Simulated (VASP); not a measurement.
# Mo: single point with PBE

The system is Mo.

```
Mo
1.0
     0.00000    2.86759    2.86759
     2.86759    0.00000    2.86759
     2.86759    2.86759    0.00000
Mo
2
Cartesian
  0.0000 0.0000 0.0000
  1.4338 1.4338 1.4338
```

This cell differs from its parent crystal: volume scaled by 1.025.

* Program: VASP 6.6.1
* Task: single point
* Functional: PBE
* Potentials or basis: VASP PAW PBE potentials, release 64 (Mo_sv)
* Cutoff: 520 eV
* k mesh: 11 × 11 × 11
* Occupations: fermi-dirac, width 0.05 eV
* Spin: no spin polarisation

* Pressure: -2.2 GPa
* Band gap on the k mesh: zero (band 14 reaches 6.85 eV, above the bottom of band 15 at 6.39 eV)

Levels at points of the mesh, in eV from the Fermi level:
```
           k point  band 10  band 11  band 12  band 13  band 14  band 15  band 16  band 17  band 18  band 19
(0.00, 0.00, 0.00)    -2.11    -2.11    -1.30    -1.30    -1.30     1.27     1.27     1.27     4.22     4.22
```

It took 39 s on 1 thread of Intel(R) Xeon(R) Platinum 8259CL CPU @ 2.50GHz (Skylake/Cascade Lake), on a shared host, peak memory 0.19 GiB.
